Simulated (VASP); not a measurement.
# CuO (rocksalt type) (Fm-3m) in VASP: further runs

Runs on CuO (rocksalt type). Level: PBE. Tasks: electric field gradients, density of states.

Everything below comes from runs of VASP 6.6.1. Logs are shortened: lines on timing, memory, paths and dates and some standing lists are left out, and cuts for length are marked.

## Step 1: The cell of the first run

It takes space group Fm-3m (No. 225, cubic). The conventional cell has a = 4.315 Å, b = 4.315 Å, c = 4.315 Å, α = 90.00°, β = 90.00°, γ = 90.00°. Cu (site symmetry m-3m) has 6 O at 2.16 Å within 2.9 Å. Within 2.9 Å of O (site symmetry m-3m) lie 6 Cu at 2.16 Å.

## Step 2: Electric field gradients, PBE (volume scaled by 1.05)

INCAR

```
PREC     = Accurate       # precision mode
ENCUT    = 520            # plane-wave cutoff, eV
EDIFF    = 1E-8           # SCF threshold, eV
ISMEAR   = -1             # smearing method
SIGMA    = 0.08           # smearing width, eV
LREAL    = False          # projectors in reciprocal space
LASPH    = True           # aspherical terms in the spheres
NELM     = 80             # most SCF steps
ALGO     = Normal         # electronic algorithm
ISIF     = 2              # what is computed and relaxed
LWAVE    = False          # write WAVECAR
LCHARG   = False          # write CHGCAR
GGA      = PE             # functional
LEFG     = True         
NBANDS   = 16             # bands
```

KPOINTS

```
regular mesh
0
Gamma
  16 16 16
```

POSCAR

```
CuO
1.0
    0.0000000000      2.1573368487      2.1573368487
    2.1573368487      0.0000000000      2.1573368487
    2.1573368487      2.1573368487      0.0000000000
Cu O
1 1
Direct
    0.0000000000      0.0000000000      0.0000000000
    0.5000000000      0.5000000000      0.5000000000
```

Potentials or basis: VASP PAW PBE potentials, release 64 (Cu, O).

The run is started by

```sh
> cat potpaw_PBE.64/Cu/POTCAR potpaw_PBE.64/O/POTCAR > POTCAR
> mpirun -np 1 vasp_std > vasp.out
```

OUTCAR:

```text
PREC = Accurate
   ENCUT = 520
   EDIFF = 1E-8
   ISMEAR = -1
   LREAL = False
   LASPH = True
   NELM = 80
   ISIF = 2
   GGA = PE

 ion  position               nearest neighbor table
   1  0.000  0.000  0.000-   2 2.16   2 2.16   2 2.16   2 2.16   2 2.16   2 2.16
   2  0.500  0.500  0.500-   1 2.16   1 2.16   1 2.16   1 2.16   1 2.16   1 2.16

  LATTYP: Found a face centered cubic cell.
 ALAT       =     4.3146736974

  Lattice vectors:

 A1 = (   0.0000000000,   2.1573368487,   2.1573368487)
 A2 = (   2.1573368487,   0.0000000000,   2.1573368487)
 A3 = (   2.1573368487,   2.1573368487,   0.0000000000)

Analysis of symmetry for initial positions (statically):
=====================================================================
 Subroutine PRICEL returns:
 Original cell was already a primitive cell.

 Routine SETGRP: Setting up the symmetry group for a
 face centered cubic supercell.

 Subroutine GETGRP returns: Found 48 space group operations
 (whereof 48 operations were pure point group operations)
 out of a pool of 48 trial point group operations.

The static configuration has the point symmetry O_h .

Analysis of symmetry for dynamics (positions and initial velocities):
=====================================================================
 Subroutine PRICEL returns:
 Original cell was already a primitive cell.

 Routine SETGRP: Setting up the symmetry group for a
 face centered cubic supercell.

 Subroutine GETGRP returns: Found 48 space group operations
 (whereof 48 operations were pure point group operations)
 out of a pool of 48 trial point group operations.

The dynamic configuration has the point symmetry O_h .

 Subroutine INISYM returns: Found 48 space group operations
 (whereof 48 operations are pure point group operations),
 and found     1 'primitive' translations

----------------------------------------------------------------------------------------

                                     Primitive cell

  volume of cell :      20.0809

  direct lattice vectors                    reciprocal lattice vectors
     0.000000000  2.157336849  2.157336849    -0.231767237  0.231767237  0.231767237
     2.157336849  0.000000000  2.157336849     0.231767237 -0.231767237  0.231767237
     2.157336849  2.157336849  0.000000000     0.231767237  0.231767237 -0.231767237

  length of vectors
     3.050935030  3.050935030  3.050935030     0.401432629  0.401432629  0.401432629

  position of ions in fractional coordinates (direct lattice)
     0.000000000  0.000000000  0.000000000
     0.500000000  0.500000000  0.500000000

  ion indices of the primitive-cell ions
   primitive index   ion index
                 1           1
                 2           2

----------------------------------------------------------------------------------------

 KPOINTS: regular mesh

Automatic generation of k-mesh.
 Grid dimensions read from file:
 generate k-points for:   16   16   16

 Generating k-lattice:

  Cartesian coordinates                     Fractional coordinates (reciprocal lattice)
    -0.014485452  0.014485452  0.014485452     0.062500000  0.000000000  0.000000000
     0.014485452 -0.014485452  0.014485452     0.000000000  0.062500000  0.000000000
     0.014485452  0.014485452 -0.014485452     0.000000000  0.000000000  0.062500000

  Length of vectors
     0.025089539  0.025089539  0.025089539

  Shift w.r.t. Gamma in fractional coordinates (k-lattice)
     0.000000000  0.000000000  0.000000000

 Subroutine IBZKPT returns following result:
 ===========================================

 Found    145 irreducible k-points:

 Following reciprocal coordinates:
            Coordinates               Weight
  0.000000  0.000000  0.000000      1.000000
  0.062500  0.000000  0.000000      8.000000
  0.125000  0.000000  0.000000      8.000000
  0.187500  0.000000  0.000000      8.000000
  0.250000  0.000000  0.000000      8.000000
  0.312500  0.000000  0.000000      8.000000
[... 16 lines left out ...]
 -0.125000  0.062500  0.000000     24.000000
 -0.062500  0.062500  0.000000     12.000000
 [... further k-points ...]
   k-points           NKPTS =    145   k-points in BZ     NKDIM =    145   number of bands    NBANDS=     16
   number of dos      NEDOS =    301   number of ions     NIONS =      2
   total plane-waves  NPLWV =  13824
   dimension x,y,z NGX =    24 NGY =   24 NGZ =   24
   dimension x,y,z NGXF=    48 NGYF=   48 NGZF=   48
   ions per type =               1   1
   NGX,Y,Z   is equivalent  to a cutoff of  13.08, 13.08, 13.08 a.u.
   NGXF,Y,Z  is equivalent  to a cutoff of  26.16, 26.16, 26.16 a.u.
 SYSTEM =  unknown system
   PREC   = accura    normal or accurate (medium, high low for compatibility)
   ISTART =      0    job   : 0-new  1-cont  2-samecut
   ICHARG =      2    charge: 1-file 2-atom 10-const
   ISPIN  =      1    spin polarized calculation?
   LNONCOLLINEAR =      F non collinear calculations
   LSORBIT =      F    spin-orbit coupling
   LASPH  =      T    aspherical Exc in radial PAW
   ENCUT  =  520.0 eV  38.22 Ry    6.18 a.u.   5.67  5.67  5.67*2*pi/ulx,y,z
   NELM   =     80;   NELMIN=  2; NELMDL= -5     # of ELM steps
   EDIFF  = 0.1E-07   stopping-criterion for ELM
   LREAL  =      F    real-space projection
   EDIFFG = 0.1E-06   stopping-criterion for IOM
   NSW    =      0    number of steps for IOM
   IBRION =     -1    ionic relax: 0-MD 1-quasi-New 2-CG
   NFREE  =      0    steps in history (QN), initial steepest desc. (CG)
   ISIF   =      2    stress and relaxation
   ISYM   =      2    0-nonsym 1-usesym 2-fastsym
   POTIM  = 0.5000    time-step for ionic-motion
   TEBEG  =    0.0;   TEEND  =   0.0 temperature during run
   PSTRESS=    0.0 pullay stress
   NELECT =      17.0000    total number of electrons
   NUPDOWN=      -1.0000    fix difference up-down
   EMIN   =  10.00;   EMAX   =-10.00  energy-range for DOS
   EFERMI =   0.00;   METHOD = LEGACY
   ISMEAR =    -1;   SIGMA  =   0.08  broadening in eV -4-tet -1-fermi 0-gaus
   EFERMI_NEDOS =   21; number of points for ismear=-14 and -15
   IALGO  =     38    algorithm
   IMIX   =      4    mixing-type and parameters
     AMIX     =   0.40;   BMIX     =  1.00
     AMIX_MAG =   1.60;   BMIX_MAG =  1.00
  volume/ion in A,a.u.               =      10.04        67.76
  Fermi-wavevector in a.u.,A,eV,Ry     =   1.548685  2.926591 32.632569  2.398426
  Thomas-Fermi vector in A             =   2.653600
   LORBIT       =      0    0 simple, 1 ext, 2 COOP (PROOUT), +10 PAW based schemes
   GGA     = PE    functional components
   LHFCALC =     F    Hartree Fock is set to
   AEXX    =    0.0000 exact exchange contribution
   IVDW    =     0    specifies the selected vdW correction
   LEPSILON=     F    determine dielectric tensor
   LRPA    =     F    only Hartree local field effects (RPA)
 non-spin polarized calculation
  energy-cutoff  :      520.00
  volume of cell :       20.08
 maximum number of plane-waves:       560
   NGX = 11   NGY = 11   NGZ = 11

 number of electron      17.0000006 magnetization

 Free energy of the ion-electron system (eV)
  ---------------------------------------------------
  ext. energy  EPLUGINS =         0.00000000
  ---------------------------------------------------
  free energy    TOTEN  =        -9.52896707 eV

  energy without entropy =       -9.49617687  energy(sigma->0) =       -9.51257197

 E-fermi :   5.4355     XC(G=0): -12.0934

 val. band max:        5.4329467351   @ k =   0.3750   0.2500   0.1250
 cond. band min:       5.4495783613   @ k =   0.5000   0.1875   0.0000
 fundamental gap:      0.0166316261
 Fermi energy:         5.4354955679

 k-point     1 :       0.0000    0.0000    0.0000
  band No.  band energies     occupation
      1     -13.6103      2.00000
      2       3.1568      2.00000
      3       3.1568      2.00000
      4       3.1568      2.00000
      5       3.2974      2.00000
      6       3.2974      2.00000
[... 8 lines left out ...]
     15      25.8432      0.00000
     16      25.8432      0.00000
[... 419 lines left out ...]
 k-point    24 :      -0.0625    0.0625    0.0000
  band No.  band energies     occupation
      1     -13.5119      2.00000
      2       2.2239      2.00000
      3       2.4501      2.00000
      4       2.7099      2.00000
      5       3.1892      2.00000
      6       3.3080      2.00000
[... 8 lines left out ...]
     15      25.0184      0.00000
     16      26.4726      0.00000

 [... further k-points ...]

------------------------ aborting loop because EDIFF is reached ----------------------------------------

  FORCE on cell =-STRESS in cart. coord.  units (eV):
  Direction    XX          YY          ZZ          XY          YZ          ZX
  --------------------------------------------------------------------------------------
  -------------------------------------------------------------------------------------
  Total       -0.9405714     -0.9405714     -0.9405714      0.0000000      0.0000000      0.0000000
  in kB      -75.0444353    -75.0444353    -75.0444353      0.0000000      0.0000000      0.0000000
  external PRESSURE =     -75.0444353 kB  Pullay stress =       0.0000000 kB

 VOLUME and BASIS-vectors are now :
 -----------------------------------------------------------------------------
  energy-cutoff  :      520.00
  volume of cell :       20.08
      direct lattice vectors                 reciprocal lattice vectors
     0.000000000  2.157336849  2.157336849    -0.231767237  0.231767237  0.231767237
     2.157336849  0.000000000  2.157336849     0.231767237 -0.231767237  0.231767237
     2.157336849  2.157336849  0.000000000     0.231767237  0.231767237 -0.231767237

 POSITION                                       TOTAL-FORCE (eV/Angst)
 -----------------------------------------------------------------------------------
      0.00000      0.00000      0.00000        -0.000000     -0.000000     -0.000000
      2.15734      2.15734      2.15734         0.000000      0.000000      0.000000
 -----------------------------------------------------------------------------------
    total drift:                                0.000000     -0.000000     -0.000000

  FREE ENERGIE OF THE ION-ELECTRON SYSTEM (eV)
  ---------------------------------------------------
  free  energy   TOTEN  =        -9.5289670700 eV

  energy  without entropy=       -9.4961768670  energy(sigma->0) =       -9.51257197

 Electric field gradients (V/A^2)
---------------------------------------------------------------------
 ion       V_xx      V_yy      V_zz      V_xy      V_xz      V_yz
---------------------------------------------------------------------
   1      -0.000     0.000     0.000     0.003     0.003     0.003
   2       0.000    -0.000     0.000    -0.002    -0.002    -0.002
---------------------------------------------------------------------

 Electric field gradients after diagonalization (V/A^2)
 (convention: |V_zz| > |V_xx| > |V_yy|)
----------------------------------------------------------------------
 ion       V_xx      V_yy      V_zz     asymmetry (V_yy - V_xx)/ V_zz
----------------------------------------------------------------------
   1      -0.003    -0.003     0.007       0.000
   2       0.002     0.002    -0.004       0.000
----------------------------------------------------------------------

           NMR quadrupolar parameters

 Cq : quadrupolar parameter    Cq=e*Q*V_zz/h
 eta: asymmetry parameters     (V_yy - V_xx)/ V_zz
 Q  : nuclear electric quadrupole moment in mb (millibarn)
----------------------------------------------------------------------
 ion       Cq(MHz)       eta       Q (mb)
----------------------------------------------------------------------
   1       0.000       0.000       1.000
   2      -0.000       0.000       1.000
----------------------------------------------------------------------
```

It took 73 s on 1 thread of Intel Xeon 8259CL, shared host; peak memory 0.17 GiB.

Results:

- Free energy: -9.5290 eV
- Pressure: -7.5 GPa

Caveat: the cell differs from its parent crystal (volume scaled by 1.05); without QUAD_EFG the Cq values of the log hold for a quadrupole moment of 1 mb, not for the nuclei; an odd number of electrons without spin polarisation forces a metal; a magnetic or distorted state may lie lower; semilocal functionals often make such compounds metallic where correlation or magnetic order opens a gap, which also shifts bond lengths.

## Step 3: Density of states, PBE

This run uses another cell than the first one, of 9.56 Å³/atom, 0.952 times its volume.

POSCAR

```
CuO
1.0
    0.0000000000      2.1225350073      2.1225350073
    2.1225350073      0.0000000000      2.1225350073
    2.1225350073      2.1225350073      0.0000000000
Cu O
1 1
Direct
    0.0000000000      0.0000000000      0.0000000000
    0.5000000000      0.5000000000      0.5000000000
```

INCAR.step1

```
PREC = Accurate
ENCUT = 520
EDIFF = 1E-7
ISMEAR = -1
SIGMA = 0.08
LREAL = F
LASPH = T
NELM = 80
ALGO = Normal
ISIF = 2
LWAVE = F
LCHARG = T
LMAXMIX = 4
GGA = PE
NBANDS = 16
```

KPOINTS.step1

```
regular mesh
0
Gamma
  16 16 16
```

INCAR.step2

```
PREC = Accurate
ENCUT = 520
EDIFF = 1E-7
ISMEAR = -5
SIGMA = 0.08
LREAL = F
LASPH = T
NELM = 80
ALGO = Normal
ISIF = 2
LWAVE = F
LCHARG = F
LMAXMIX = 4
GGA = PE
LORBIT = 10
NEDOS = 2001
ICHARG = 11
```

KPOINTS.step2

```
regular mesh
0
Gamma
  24 24 24
```

Potentials or basis: VASP PAW PBE potentials, release 64 (Cu, O).

The run is started by

```sh
> cat potpaw_PBE.64/Cu/POTCAR potpaw_PBE.64/O/POTCAR > POTCAR
> cp INCAR.step1 INCAR
> cp KPOINTS.step1 KPOINTS
> mpirun -np 1 vasp_std > vasp.out
> cp INCAR.step2 INCAR
> cp KPOINTS.step2 KPOINTS
> mpirun -np 1 vasp_std > vasp.out
```

Wall time 67 s (1 thread of AMD EPYC 9R45 (Zen 5), shared host); peak memory 0.19 GiB.

The run converged. Its results:

| Item | Value |
| --- | --- |
| Valence electrons inside the program's atomic spheres | Cu 9.78; O 4.92 |

Levels at points of the mesh, in eV from the Fermi level:
| k point | band 6 | band 7 | band 8 | band 9 | band 10 | band 11 | band 12 |
| --- | --- | --- | --- | --- | --- | --- | --- |
| (0.00, 0.00, 0.00) | -2.32 | -2.32 | -2.18 | -2.18 | 1.40 | 18.17 | 18.63 |
| (0.50, 0.00, 0.00) | -1.82 | -1.39 | 0.73 | 0.73 | 5.74 | 9.55 | 13.73 |
| (0.50, 0.50, 0.00) | -1.89 | -1.64 | -1.64 | -1.47 | 5.61 | 10.57 | 12.07 |

Caveat: an odd number of electrons without spin polarisation forces a metal; a magnetic or distorted state may lie lower; semilocal functionals often make such compounds metallic where correlation or magnetic order opens a gap, which also shifts bond lengths; tetrahedron occupations give inexact forces and stress in metals.

[end of part 1 of 2]
